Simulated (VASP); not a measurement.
A run of VASP 6.6.1 is set up as follows.

File INCAR:

```
PREC = Accurate ; ENCUT = 520
EDIFF = 1E-7 ; ISMEAR = 0
SIGMA = 0.1 ; LREAL = F
LASPH = T ; NELM = 100
ALGO = Normal ; ISIF = 2
LWAVE = F ; LCHARG = F
GGA = PE ; NBANDS = 39
```

Contents of KPOINTS:

```
regular mesh
0
Gamma
  10 10 10
```

The input POSCAR:

```
Sn2GeSe3
1.0
   -2.9047102586      2.9047102586      5.2634233718
    2.9047102586     -2.9047102586      5.2634233718
    2.9047102586      2.9047102586     -5.2634233718
Sn Ge Se
2 1 3
Direct
    0.5000000000      0.0000000000      0.5000000000
    0.0000000000      0.5000000000      0.5000000000
    0.0000000000      0.0000000000      0.0000000000
    0.7663162793      0.7663162793      0.0000000000
    0.2336837207      0.2336837207      0.0000000000
    0.5000000000      0.5000000000      0.0000000000
```

Potentials or basis: VASP PAW PBE potentials, release 64 (Sn_d, Ge_d, Se).

Launch:

```sh
$ cat potpaw_PBE.64/Sn_d/POTCAR potpaw_PBE.64/Ge_d/POTCAR potpaw_PBE.64/Se/POTCAR > POTCAR
$ mpirun -np 1 vasp_std > vasp.out
```

Task: Estimate the band gap on the k mesh.

Result: Zero (bands 30 and 31 overlap by 1.35 eV).

Task: Estimate the largest force.

Result: 0.009 eV/Å.

Task: Predict the pressure.

Result: 0.0 GPa.

Forces on the atoms (eV/Å):
```
Sn   0.000  0.000  0.000
Sn   0.000  0.000  0.000
Ge   0.000  0.000  0.000
Se   0.000  0.000 -0.009
Se   0.000  0.000  0.009
Se   0.000  0.000  0.000
```

Caveat: spin-orbit coupling is left out, which moves the levels of the heavy elements.

Run time: the PBE single point behind this (6 atoms in its input) needed 13 min of wall time on one MPI rank of Intel Xeon Platinum 8259CL (Skylake/Cascade Lake). The host was shared with other jobs.
